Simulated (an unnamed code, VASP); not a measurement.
# SiO2: VASP beside the unnamed code

```
CELL_PARAMETERS angstrom
5.06907 0.00000 0.00000
-2.53454 4.38995 0.00000
0.00000 0.00000 8.55849
ATOMIC_POSITIONS crystal
Si 0.66667 0.33333 0.93724
Si 0.66667 0.33333 0.56276
Si 0.33333 0.66667 0.06276
Si 0.33333 0.66667 0.43724
O 0.00000 0.41985 0.00000
O 0.41985 0.41985 0.50000
O 0.58015 0.00000 0.50000
O 0.58015 0.58015 0.00000
O 0.00000 0.58015 0.50000
O 0.66667 0.33333 0.75000
O 0.33333 0.66667 0.25000
O 0.41985 0.00000 0.00000
```

Alike in both runs: functional r2SCAN; k mesh 6 × 6 × 4; occupations gaussian, width 0.02 eV; no spin polarisation.

The unnamed code relaxed the structure, and its values are those at the end. VASP's run is a single point on that final structure, the one shown.

|  | VASP | unnamed code |
| --- | --- | --- |
| version | VASP 6.6.1 | unnamed code |
| potentials or method | VASP PAW PBE potentials, release 64 (Si, O) | scalar-relativistic, plane waves, PAW |
| plane-wave cutoff (eV) | 520 | 500 |
| valence electrons in the cell | 64 | 64 |

|  | VASP | unnamed code | unnamed code less VASP |
| --- | --- | --- | --- |
| gap on the k mesh at the Fermi level (eV) | 6.16 | 6.17 | +0.004 |
| least direct gap on the mesh (eV) | 6.21 | 6.22 | +0.004 |
| pressure (GPa) | -0.2 | -0.3 | -0.14 |
| rms of the force components (eV/Å) | 0.004 | 0.001 | -0.0030 |

VASP's potentials were made for PBE, not for r2SCAN. The unnamed code's warnings: stress scf threshold loose.

Run times:

- unnamed code: 86 s of wall time on 2 threads of an Arm Neoverse V1, started by `dft run input.yaml --threads 2 --pin off --max-ram 5120MiB --backend cpu --events-out ev --progress --plain --runs-dir out`.

Each run was timed once on a host shared with other jobs, which can slow it. The unnamed code's time covers its whole relaxation, of 5 steps. The unnamed code was a development build.
